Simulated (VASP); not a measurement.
# BeZn2Se3 (P6_3mc) in VASP: single point with PBE

Aim: the single point of BeZn2Se3 with PBE.

Everything below comes from runs of VASP 6.6.1. Logs are shortened: lines on timing, memory, paths and dates and some standing lists are left out, and cuts for length are marked.

### Step 1. The cell of the first run

Symmetry: P6_3mc, No. 186, hexagonal system. Conventional cell: a = 3.915 Å, b = 3.915 Å, c = 19.411 Å, α = 90.00°, β = 90.00°, γ = 120.00°. Within 3.0 Å of Be (site symmetry 3m) lie 4 Se at 2.24 to 2.36 Å. Within 3.2 Å of Zn (site symmetry 3m) lie 4 Se at 2.44 to 2.47 Å. Within 3.2 Å of Zn (site symmetry 3m) lie 4 Se at 2.44 to 2.46 Å. Within 3.0 Å of Se (site symmetry 3m) lie 1 Be at 2.24 Å and 3 Zn at 2.44 Å. Se (site symmetry 3m) has 3 Be at 2.36 Å and 1 Zn at 2.47 Å within 3.1 Å. Within 3.2 Å of Se (site symmetry 3m) lie 4 Zn at 2.44 to 2.46 Å.

### Step 2. Single point, PBE

Contents of INCAR:

```
SYSTEM = BeZn2Se3
PREC = Accurate
ENCUT = 520
EDIFF = 1E-7
ISMEAR = 0
SIGMA = 0.02
LREAL = .False.
LASPH = .True.
NELM = 80
ALGO = Normal
ISIF = 2
LWAVE = .False.
LCHARG = .True.
GGA = PE
LELF = .True.
LVHAR = .True.
NBANDS = 56
```

Contents of KPOINTS:

```
regular mesh
0
Gamma
  12 12 2
  0 0 0
```

Contents of POSCAR:

```
BeZn2Se3
1.0
    3.9150871085      0.0000000000      0.0000000000
   -1.9575435543      3.3905648939      0.0000000000
    0.0000000000      0.0000000000     19.4113923652
Be Zn Se
2 4 6
Direct
    0.3333333333      0.6666666667      0.0005802251
    0.6666666667      0.3333333333      0.5005802251
    0.3333333333      0.6666666667      0.3383019796
    0.3333333333      0.6666666667      0.6636863318
    0.6666666667      0.3333333333      0.1636863318
    0.6666666667      0.3333333333      0.8383019796
    0.3333333333      0.6666666667      0.1160910952
    0.3333333333      0.6666666667      0.4657684956
    0.3333333333      0.6666666667      0.7905718726
    0.6666666667      0.3333333333      0.2905718726
    0.6666666667      0.3333333333      0.6160910952
    0.6666666667      0.3333333333      0.9657684956
```

Potentials or basis: VASP PAW PBE potentials, release 64 (Be, Zn, Se).

On the command line:

```bash
$ cat potpaw_PBE.64/Be/POTCAR potpaw_PBE.64/Zn/POTCAR potpaw_PBE.64/Se/POTCAR > POTCAR
$ mpirun -np 1 vasp_std > vasp.out
```

OUTCAR:

```text
SYSTEM = BeZn2Se3
   PREC = Accurate
   ENCUT = 520
   EDIFF = 1E-7
   ISMEAR = 0
   LREAL = .False.
   LASPH = .True.
   NELM = 80
   ISIF = 2
   GGA = PE

 ion  position               nearest neighbor table
   1  0.333  0.667  0.001-   7 2.24  12 2.36  12 2.36  12 2.36
   2  0.667  0.333  0.501-  11 2.24   8 2.36   8 2.36   8 2.36
   3  0.333  0.667  0.338-  10 2.44  10 2.44  10 2.44   8 2.47
   4  0.333  0.667  0.664-  11 2.44  11 2.44  11 2.44   9 2.46
   5  0.667  0.333  0.164-   7 2.44   7 2.44   7 2.44  10 2.46
   6  0.667  0.333  0.838-   9 2.44   9 2.44   9 2.44  12 2.47
   7  0.333  0.667  0.116-   1 2.24   5 2.44   5 2.44   5 2.44
   8  0.333  0.667  0.466-   2 2.36   2 2.36   2 2.36   3 2.47
   9  0.333  0.667  0.791-   6 2.44   6 2.44   6 2.44   4 2.46
  10  0.667  0.333  0.291-   3 2.44   3 2.44   3 2.44   5 2.46
  11  0.667  0.333  0.616-   2 2.24   4 2.44   4 2.44   4 2.44
  12  0.667  0.333  0.966-   1 2.36   1 2.36   1 2.36   6 2.47

  LATTYP: Found a hexagonal cell.
 ALAT       =     3.9150871085
 C/A-ratio  =     4.9580997376

  Lattice vectors:

 A1 = (   3.9150871085,   0.0000000000,   0.0000000000)
 A2 = (  -1.9575435543,   3.3905648939,   0.0000000000)
 A3 = (   0.0000000000,   0.0000000000,  19.4113923652)

Analysis of symmetry for initial positions (statically):
=====================================================================
 Subroutine PRICEL returns:
 Original cell was already a primitive cell.

 Routine SETGRP: Setting up the symmetry group for a
 hexagonal supercell.

 Subroutine GETGRP returns: Found 12 space group operations
 (whereof  6 operations were pure point group operations)
 out of a pool of 24 trial point group operations.

The static configuration has the point symmetry C_3v.
 The point group associated with its full space group is C_6v.

Analysis of symmetry for dynamics (positions and initial velocities):
=====================================================================
 Subroutine PRICEL returns:
 Original cell was already a primitive cell.

 Routine SETGRP: Setting up the symmetry group for a
 hexagonal supercell.

 Subroutine GETGRP returns: Found 12 space group operations
 (whereof  6 operations were pure point group operations)
 out of a pool of 24 trial point group operations.

The dynamic configuration has the point symmetry C_3v.
 The point group associated with its full space group is C_6v.

 Subroutine INISYM returns: Found 12 space group operations
 (whereof  6 operations are pure point group operations),
 and found     1 'primitive' translations

----------------------------------------------------------------------------------------

                                     Primitive cell

  volume of cell :     257.6738

  direct lattice vectors                    reciprocal lattice vectors
     3.915087108  0.000000000  0.000000000     0.255422159  0.147468052  0.000000000
    -1.957543554  3.390564894  0.000000000     0.000000000  0.294936104  0.000000000
     0.000000000  0.000000000 19.411392365     0.000000000  0.000000000  0.051516140

  length of vectors
     3.915087108  3.915087108 19.411392365     0.294936104  0.294936104  0.051516140

  position of ions in fractional coordinates (direct lattice)
     0.333333333  0.666666667  0.000580225
     0.666666667  0.333333333  0.500580225
     0.333333333  0.666666667  0.338301980
     0.333333333  0.666666667  0.663686332
     0.666666667  0.333333333  0.163686332
     0.666666667  0.333333333  0.838301980
     0.333333333  0.666666667  0.116091095
     0.333333333  0.666666667  0.465768496
     0.333333333  0.666666667  0.790571873
     0.666666667  0.333333333  0.290571873
     0.666666667  0.333333333  0.616091095
     0.666666667  0.333333333  0.965768496

  ion indices of the primitive-cell ions
   primitive index   ion index
                 1           1
                 2           2
                 3           3
                 4           4
                 5           5
                 6           6
                 7           7
                 8           8
                 9           9
                10          10
                11          11
                12          12

----------------------------------------------------------------------------------------

 KPOINTS: regular mesh

Automatic generation of k-mesh.
 Grid dimensions read from file:
 generate k-points for:   12   12    2

 Generating k-lattice:

  Cartesian coordinates                     Fractional coordinates (reciprocal lattice)
     0.021285180  0.012289004  0.000000000     0.083333333  0.000000000  0.000000000
     0.000000000  0.024578009  0.000000000     0.000000000  0.083333333  0.000000000
     0.000000000  0.000000000  0.025758070     0.000000000  0.000000000  0.500000000

  Length of vectors
     0.024578009  0.024578009  0.025758070

  Shift w.r.t. Gamma in fractional coordinates (k-lattice)
     0.000000000  0.000000000  0.000000000

 Subroutine IBZKPT returns following result:
 ===========================================

 Found     38 irreducible k-points:

 Following reciprocal coordinates:
            Coordinates               Weight
  0.000000  0.000000  0.000000      1.000000
  0.083333 -0.000000  0.000000      6.000000
  0.166667  0.000000  0.000000      6.000000
  0.250000  0.000000  0.000000      6.000000
  0.333333  0.000000  0.000000      6.000000
  0.416667  0.000000  0.000000      6.000000
[... 16 lines left out ...]
  0.250000  0.000000  0.500000      6.000000
  0.333333  0.000000  0.500000      6.000000
 [... further k-points ...]
   k-points           NKPTS =     38   k-points in BZ     NKDIM =     38   number of bands    NBANDS=     56
   number of dos      NEDOS =    301   number of ions     NIONS =     12
   total plane-waves  NPLWV = 129600
   dimension x,y,z NGX =    30 NGY =   30 NGZ =  144
   dimension x,y,z NGXF=    60 NGYF=   60 NGZF=  288
   ions per type =               2   4   6
   NGX,Y,Z   is equivalent  to a cutoff of  12.74, 12.74, 12.33 a.u.
   NGXF,Y,Z  is equivalent  to a cutoff of  25.48, 25.48, 24.67 a.u.
 SYSTEM =  BeZn2Se3
   PREC   = accura    normal or accurate (medium, high low for compatibility)
   ISTART =      0    job   : 0-new  1-cont  2-samecut
   ICHARG =      2    charge: 1-file 2-atom 10-const
   ISPIN  =      1    spin polarized calculation?
   LNONCOLLINEAR =      F non collinear calculations
   LSORBIT =      F    spin-orbit coupling
   LASPH  =      T    aspherical Exc in radial PAW
   ENCUT  =  520.0 eV  38.22 Ry    6.18 a.u.   7.28  7.28 36.09*2*pi/ulx,y,z
   NELM   =     80;   NELMIN=  2; NELMDL= -5     # of ELM steps
   EDIFF  = 0.1E-06   stopping-criterion for ELM
   LREAL  =      F    real-space projection
   EDIFFG = 0.1E-05   stopping-criterion for IOM
   NSW    =      0    number of steps for IOM
   IBRION =     -1    ionic relax: 0-MD 1-quasi-New 2-CG
   NFREE  =      0    steps in history (QN), initial steepest desc. (CG)
   ISIF   =      2    stress and relaxation
   ISYM   =      2    0-nonsym 1-usesym 2-fastsym
   POTIM  = 0.5000    time-step for ionic-motion
   TEBEG  =    0.0;   TEEND  =   0.0 temperature during run
   PSTRESS=    0.0 pullay stress
   NELECT =      88.0000    total number of electrons
   NUPDOWN=      -1.0000    fix difference up-down
   EMIN   =  10.00;   EMAX   =-10.00  energy-range for DOS
   EFERMI =   0.00;   METHOD = LEGACY
   ISMEAR =     0;   SIGMA  =   0.02  broadening in eV -4-tet -1-fermi 0-gaus
   EFERMI_NEDOS =   21; number of points for ismear=-14 and -15
   IALGO  =     38    algorithm
   IMIX   =      4    mixing-type and parameters
     AMIX     =   0.40;   BMIX     =  1.00
     AMIX_MAG =   1.60;   BMIX_MAG =  1.00
  volume/ion in A,a.u.               =      21.47       144.91
  Fermi-wavevector in a.u.,A,eV,Ry     =   1.144315  2.162442 17.816247  1.309457
  Thomas-Fermi vector in A             =   2.281008
   LORBIT       =      0    0 simple, 1 ext, 2 COOP (PROOUT), +10 PAW based schemes
   GGA     = PE    functional components
   LHFCALC =     F    Hartree Fock is set to
   AEXX    =    0.0000 exact exchange contribution
   IVDW    =     0    specifies the selected vdW correction
   LEPSILON=     F    determine dielectric tensor
   LRPA    =     F    only Hartree local field effects (RPA)
 non-spin polarized calculation
 Gauss-broadening in eV      SIGMA  =   0.02
  energy-cutoff  :      520.00
  volume of cell :      257.67
 maximum number of plane-waves:      7008
 NGX is ok and might be reduce to    30

 number of electron      87.9999946 magnetization

 Free energy of the ion-electron system (eV)
  ---------------------------------------------------
  ext. energy  EPLUGINS =         0.00000000
  ---------------------------------------------------
  free energy    TOTEN  =       -41.28267748 eV

  energy without entropy =      -41.28267748  energy(sigma->0) =      -41.28267748

 E-fermi :   2.1121     XC(G=0):  -9.2318

 val. band max:        2.0286546142   @ k =   0.0000   0.0000   0.0000
 cond. band min:       3.7885346239   @ k =   0.0000   0.0000   0.0000
 fundamental gap:      1.7598800097
 Fermi energy:         2.1120861774

 k-point     1 :       0.0000    0.0000    0.0000
  band No.  band energies     occupation
      1     -11.3948      2.00000
      2     -11.2728      2.00000
      3     -11.1154      2.00000
      4     -10.8373      2.00000
      5     -10.6261      2.00000
      6     -10.4602      2.00000
[... 1405 lines left out ...]
     55       8.1736      0.00000
     56       8.1794      0.00000

 [... further k-points ...]

------------------------ aborting loop because EDIFF is reached ----------------------------------------

  FORCE on cell =-STRESS in cart. coord.  units (eV):
  Direction    XX          YY          ZZ          XY          YZ          ZX
  --------------------------------------------------------------------------------------
  -------------------------------------------------------------------------------------
  Total        0.3151120      0.3151120      0.3693907     -0.0000000      0.0000000      0.0000000
  in kB        1.9593199      1.9593199      2.2968167     -0.0000000      0.0000000      0.0000000
  external PRESSURE =       2.0718188 kB  Pullay stress =       0.0000000 kB

 VOLUME and BASIS-vectors are now :
 -----------------------------------------------------------------------------
  energy-cutoff  :      520.00
  volume of cell :      257.67
      direct lattice vectors                 reciprocal lattice vectors
     3.915087108  0.000000000  0.000000000     0.255422159  0.147468052  0.000000000
    -1.957543554  3.390564894  0.000000000     0.000000000  0.294936104  0.000000000
     0.000000000  0.000000000 19.411392365     0.000000000  0.000000000  0.051516140

 POSITION                                       TOTAL-FORCE (eV/Angst)
 -----------------------------------------------------------------------------------
     -0.00000      2.26038      0.01126        -0.000000     -0.000000     -0.004942
      1.95754      1.13019      9.71696        -0.000000     -0.000000     -0.004942
     -0.00000      2.26038      6.56691        -0.000000      0.000000      0.002887
     -0.00000      2.26038     12.88308        -0.000000     -0.000000      0.001920
      1.95754      1.13019      3.17738         0.000000      0.000000      0.001920
      1.95754      1.13019     16.27261        -0.000000      0.000000      0.002887
     -0.00000      2.26038      2.25349         0.000000     -0.000000     -0.008674
     -0.00000      2.26038      9.04122        -0.000000     -0.000000      0.010315
     -0.00000      2.26038     15.34610        -0.000000      0.000000     -0.001506
      1.95754      1.13019      5.64040         0.000000     -0.000000     -0.001506
      1.95754      1.13019     11.95919        -0.000000      0.000000     -0.008674
      1.95754      1.13019     18.74691         0.000000     -0.000000      0.010315
 -----------------------------------------------------------------------------------
    total drift:                               -0.000001     -0.000002     -0.002949

  FREE ENERGIE OF THE ION-ELECTRON SYSTEM (eV)
  ---------------------------------------------------
  free  energy   TOTEN  =       -41.2826774775 eV

  energy  without entropy=      -41.2826774775  energy(sigma->0) =      -41.28267748
```

It took 19 min on 1 thread of Intel Xeon (Emerald Rapids), shared host; peak memory 0.63 GiB.

Results:

- Free energy: -41.2827 eV
- Pressure: 0.2 GPa
- Largest force: 0.010 eV/Å
- Band gap on the k mesh: 1.76 eV

Forces on the atoms (eV/Å):
```
Be   0.000  0.000 -0.005
Be   0.000  0.000 -0.005
Zn   0.000  0.000  0.003
Zn   0.000  0.000  0.002
Zn   0.000  0.000  0.002
Zn   0.000  0.000  0.003
Se   0.000  0.000 -0.009
Se   0.000  0.000  0.010
Se   0.000  0.000 -0.002
Se   0.000  0.000 -0.002
Se   0.000  0.000 -0.009
Se   0.000  0.000  0.010
```
